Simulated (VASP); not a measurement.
A run of VASP 6.6.1 is set up as follows.

Contents of INCAR:

```
SYSTEM = BeAg2F4
PREC = Accurate
ENCUT = 700
EDIFF = 1E-6
ISMEAR = 0
SIGMA = 0.1
LREAL = .FALSE.
LASPH = .TRUE.
NELM = 120
ALGO = Normal
ISIF = 2
LWAVE = .FALSE.
LCHARG = .FALSE.
GGA = PE
NBANDS = 43
GGA_COMPAT = .FALSE.
```

File KPOINTS:

```
regular mesh
0
G
  8 8 8
  0 0 0
```

Contents of POSCAR:

```
BeAg2F4
1.0
   -1.7396008100      1.7396008100      6.3863069200
    1.7396008100     -1.7396008100      6.3863069200
    1.7396008100      1.7396008100     -6.3863069200
Be Ag F
1 2 4
Direct
    0.0000000000      0.0000000000      0.0000000000
    0.6437500000      0.6437500000      0.0000000000
    0.3562500000      0.3562500000      0.0000000000
    0.0000000000      0.5000000000      0.5000000000
    0.5000000000      0.0000000000      0.5000000000
    0.2500000000      0.7500000000      0.5000000000
    0.7500000000      0.2500000000      0.5000000000
```

Potentials or basis: VASP PAW PBE potentials, release 64 (Be, Ag_sv_GW, F).

The run is started by

```console
$ cat potpaw_PBE.64/Be/POTCAR potpaw_PBE.64/Ag_sv_GW/POTCAR potpaw_PBE.64/F/POTCAR > POTCAR
$ mpirun -np 1 vasp_std > vasp.out
```

Task: Estimate the band gap on the k mesh.

Result: Zero (bands 34 and 35 overlap by 0.15 eV).

Task: Predict the pressure.

Result: 19.8 GPa.

Task: Estimate the largest force.

Result: 0.072 eV/Å.

Forces on the atoms (eV/Å):
```
Be   0.000  0.000  0.000
Ag   0.000  0.000 -0.072
Ag   0.000  0.000  0.072
F    0.000  0.000  0.000
F    0.000  0.000  0.000
F    0.000  0.000  0.000
F    0.000  0.000  0.000
```

Caveat: the stress differs along the axes, from 18 to 23 GPa; semilocal functionals underestimate gaps, and a narrow one can read as zero.

Run time: the PBE single point behind this (7 atoms in its input) took 11 min of wall time on one MPI rank of Intel Xeon 6975P-C (Granite Rapids). The host was shared, so the time is rough.
